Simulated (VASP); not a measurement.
# Al3InSb4 (I-42m) in VASP: a series of runs, part 2 of 2

VASP 6.6.1.

## (3) Single point, PBE

File INCAR:

```
SYSTEM = Al3InSb4
PREC     = Accurate       ! precision mode
ENCUT    = 520            ! plane-wave cutoff, eV
EDIFF    = 1E-6           ! SCF threshold, eV
ISMEAR   = 0              ! smearing method
SIGMA    = 0.1            ! smearing width, eV
LREAL    = .FALSE.        ! projectors in reciprocal space
LASPH    = .TRUE.         ! aspherical terms in the spheres
NELM     = 100            ! most SCF steps
ALGO     = Normal         ! electronic algorithm
ISIF     = 2              ! what is computed and relaxed
LWAVE    = .FALSE.        ! write WAVECAR
LCHARG   = .FALSE.        ! write CHGCAR
GGA      = PE             ! functional
NBANDS   = 31             ! bands
```

File KPOINTS:

```
Automatic mesh
0
G
  4 4 4
  0 0 0
```

File POSCAR:

```
Al3InSb4
1.0
    6.3221994000      0.0000000000      0.0000000000
    0.0000000000      6.3221994000      0.0000000000
   -3.1610997000     -3.1610997000      6.3167974000
Al In Sb
3 1 4
Direct
    0.5000000000      0.5000000000      0.0000000000
    0.7500000000      0.2500000000      0.5000000000
    0.2500000000      0.7500000000      0.5000000000
    0.0000000000      0.0000000000      0.0000000000
    0.8684280000      0.8684280000      0.2588040000
    0.3903760000      0.3903760000      0.2588040000
    0.6096240000      0.1315720000      0.7411960000
    0.1315720000      0.6096240000      0.7411960000
```

Potentials or basis: VASP PAW PBE potentials, release 64 (Al, In_d, Sb).

The run is started by

```
$ cat potpaw_PBE.64/Al/POTCAR potpaw_PBE.64/In_d/POTCAR potpaw_PBE.64/Sb/POTCAR > POTCAR
$ mpirun -np 1 vasp_std > vasp.out
```

OUTCAR:

```text
SYSTEM = Al3InSb4
   PREC = Accurate
   ENCUT = 520
   EDIFF = 1E-6
   ISMEAR = 0
   LREAL = .FALSE.
   LASPH = .TRUE.
   NELM = 100
   ISIF = 2
   GGA = PE

 ion  position               nearest neighbor table
   1  0.500  0.500  0.000-   6 2.69   7 2.69   8 2.69   5 2.69
   2  0.750  0.250  0.500-   8 2.71   5 2.71   6 2.71   7 2.71
   3  0.250  0.750  0.500-   7 2.71   5 2.71   6 2.71   8 2.71
   4  0.000  0.000  0.000-   5 2.85   7 2.85   8 2.85   6 2.85
   5  0.868  0.868  0.259-   1 2.69   2 2.71   3 2.71   4 2.85
   6  0.390  0.390  0.259-   1 2.69   2 2.71   3 2.71   4 2.85
   7  0.610  0.132  0.741-   1 2.69   3 2.71   2 2.71   4 2.85
   8  0.132  0.610  0.741-   1 2.69   2 2.71   3 2.71   4 2.85

  LATTYP: Found a body centered tetragonal cell.
[... 639 lines left out ...]
  in kB        1.0122878      1.0122878      0.8696976      0.0000000     -0.0000000      0.0000000
  external PRESSURE =       0.9647578 kB  Pullay stress =       0.0000000 kB

 VOLUME and BASIS-vectors are now :
 -----------------------------------------------------------------------------
  energy-cutoff  :      520.00
  volume of cell :      252.48
      direct lattice vectors                 reciprocal lattice vectors
     6.322199400  0.000000000  0.000000000     0.158172803  0.000000000  0.079154035
     0.000000000  6.322199400  0.000000000     0.000000000  0.158172803  0.079154035
    -3.161099700 -3.161099700  6.316797400     0.000000000  0.000000000  0.158308069

 POSITION                                       TOTAL-FORCE (eV/Angst)
 -----------------------------------------------------------------------------------
      3.16110      3.16110      0.00000         0.000000      0.000000     -0.000000
      3.16110      0.00000      3.15840         0.000000      0.000000     -0.000000
      0.00000      3.16110      3.15840         0.000000      0.000000     -0.000000
      0.00000      0.00000      0.00000         0.000000      0.000000     -0.000000
      4.67227      4.67227      1.63481         0.007668      0.007668     -0.007591
      1.64993      1.64993      1.63481        -0.007668     -0.007668     -0.007591
      1.51117     -1.51117      4.68198         0.007668     -0.007668      0.007591
     -1.51117      1.51117      4.68198        -0.007668      0.007668      0.007591
 -----------------------------------------------------------------------------------
    total drift:                               -0.000002     -0.000002     -0.000000

  FREE ENERGIE OF THE ION-ELECTRON SYSTEM (eV)
  ---------------------------------------------------
  free  energy   TOTEN  =       -31.5563196543 eV

  energy  without entropy=      -31.5563196539  energy(sigma->0) =      -31.55631965
```

OSZICAR:

```text
N       E                     dE             d eps       ncg     rms          rms(c)
DAV:   1     0.238449732596E+03    0.23845E+03   -0.15056E+04   806   0.112E+03
DAV:   2    -0.109828274314E+02   -0.24943E+03   -0.23991E+03   905   0.246E+02
DAV:   3    -0.312433094573E+02   -0.20260E+02   -0.20037E+02  1024   0.787E+01
DAV:   4    -0.318775048615E+02   -0.63420E+00   -0.63322E+00   992   0.164E+01
DAV:   5    -0.319113674553E+02   -0.33863E-01   -0.33859E-01  1204   0.360E+00    0.685E+00
DAV:   6    -0.316154717062E+02    0.29590E+00   -0.42839E-01  1120   0.537E+00    0.428E+00
DAV:   7    -0.315532649948E+02    0.62207E-01   -0.35848E-01  1003   0.297E+00    0.850E-01
DAV:   8    -0.315536577164E+02   -0.39272E-03   -0.35166E-02  1074   0.144E+00    0.606E-01
DAV:   9    -0.315560658249E+02   -0.24081E-02   -0.53601E-03   967   0.435E-01    0.824E-02
DAV:  10    -0.315561559954E+02   -0.90171E-04   -0.32214E-04  1151   0.166E-01    0.774E-02
DAV:  11    -0.315562891963E+02   -0.13320E-03   -0.14844E-04   911   0.572E-02    0.234E-02
DAV:  12    -0.315563165122E+02   -0.27316E-04   -0.25789E-05   971   0.239E-02    0.170E-02
DAV:  13    -0.315563198336E+02   -0.33215E-05   -0.80571E-06   932   0.130E-02    0.513E-03
DAV:  14    -0.315563196543E+02    0.17935E-06   -0.18499E-07   689   0.261E-03
   1 F= -.31556320E+02 E0= -.31556320E+02  d E =-.358721E-09
```

stdout:

```text
POSCAR found type information on POSCAR AlInSb
 POSCAR found :  3 types and       8 ions
 scaLAPACK will be used
 LDA part: xc-table for (Slater+PW92), standard interpolation
 POSCAR, INCAR and KPOINTS ok, starting setup
 FFT: planning ... GRIDC
 FFT: planning ... GRID_SOFT
 FFT: planning ... GRID
 WAVECAR not read
 entering main loop
```

Run time: 91 s. Hardware: 1 thread of Intel Xeon 6975P-C (Granite Rapids), shared host; peak memory 0.41 GiB.

Results:

```yaml
Free_energy: -31.5563 eV
Pressure: 0.1 GPa
Largest_force: 0.013 eV/Å
Band_gap_on_the_k_mesh: 0.79 eV
```

Forces in eV/Å, atoms in the order of the input:
```
Al   0.000  0.000  0.000
Al   0.000  0.000  0.000
Al   0.000  0.000  0.000
In   0.000  0.000  0.000
Sb   0.008  0.008 -0.008
Sb  -0.008 -0.008 -0.008
Sb   0.008 -0.008  0.008
Sb  -0.008  0.008  0.008
```

Caveat: semilocal functionals underestimate gaps, and a narrow one can read as zero; spin-orbit coupling is left out, which moves the levels of the heavy elements.
